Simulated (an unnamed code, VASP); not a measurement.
## One calculation of V, two programs

```xyz
1
Lattice="-1.4637 1.4637 1.4637 1.4637 -1.4637 1.4637 1.4637 1.4637 -1.4637" Properties=species:S:1:pos:R:3 pbc="T T T"
V     0.0000    0.0000    0.0000
```

Alike in both runs: task single point; functional LDA; k mesh 15 × 15 × 15; occupations methfessel-paxton of order 1, width 0.01 eV; no spin polarisation.

|  | VASP | unnamed code |
| --- | --- | --- |
| version | VASP 6.6.1 | unnamed code |
| potentials or method | VASP PAW LDA potentials, release 64 (V_sv), cutoff 520 eV | plane waves (420 eV) with PAW, scalar-relativistic |
| valence electrons in the cell | 13 | 13 |

```csv
,VASP,unnamed code,unnamed code less VASP
pressure (GPa),0.1,-0.5,-0.57
```

LDA's correlation is that of Perdew and Zunger in VASP and of Perdew and Wang (1992) in the unnamed code.

Run times:

|  | VASP | unnamed code |
| --- | --- | --- |
| wall time | not given | 0.6 s |
| run on | 1 core | 2 threads |
| processor | Intel Xeon 6975P-C | Arm Neoverse V2 |
| launch command | `mpirun -np 1 vasp_std > vasp.out` | `dft run input.yaml --threads 2 --pin off --max-ram 5120MiB --backend cpu --events-out ev --progress --plain --runs-dir out` |

Each time is that of a single run on a host shared with other jobs, which can slow it. A run may also have computed things that aren't shown. The unnamed code was a development build.
